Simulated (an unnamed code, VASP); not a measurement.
**Two plane-wave programs on ZrTeSe**

```xyz
3
Lattice="3.8278 0.0000 0.0000 -1.9139 3.3150 0.0000 0.0000 0.0000 32.0000" Properties=species:S:1:pos:R:3 pbc="T T T"
Zr    0.0000    0.0000   16.1334
Se    0.0000    2.2100   17.6367
Te    1.9139    1.1050   14.2299
```

Alike in both runs: functional PBE; dispersion D3(BJ); k mesh 12 × 12 × 1; occupations gaussian, width 0.1 eV; no spin polarisation.

The unnamed code relaxed the structure, and its values are those at the end. VASP's run is a single point on that final structure, the one shown.

```csv
,VASP,unnamed code
version,VASP 6.6.1,unnamed code
potentials or method,"VASP PAW PBE potentials, release 64 (Zr_sv, Se, Te), cutoff 400 eV","scalar-relativistic, plane waves, PAW"
valence electrons in the cell,24,44
```

```tsv
	VASP	unnamed code	unnamed code less VASP
gap on the k mesh at the Fermi level (eV)	none	none	-
rms of the force components (eV/Å)	0.008	0.000	-0.0075
```

A gap of «none» marks a metal or a gap that the smearing closes. VASP's potentials hold 24 valence electrons a cell and the unnamed code's 44, so a difference there can come from the potentials and not from the codes.

Neither program's run includes spin-orbit coupling.

Time and hardware:

- unnamed code: 109 s of wall time on 1 thread of an Arm Neoverse V1, started by `dft run input.yaml --threads 1 --pin off --max-ram 3072MiB --backend cpu --events-out ev --progress --plain --runs-dir out`.

Each time is that of a single run on a host shared with other jobs, which can slow it. The unnamed code's time covers its whole relaxation, of 5 steps. The unnamed code was a development build.
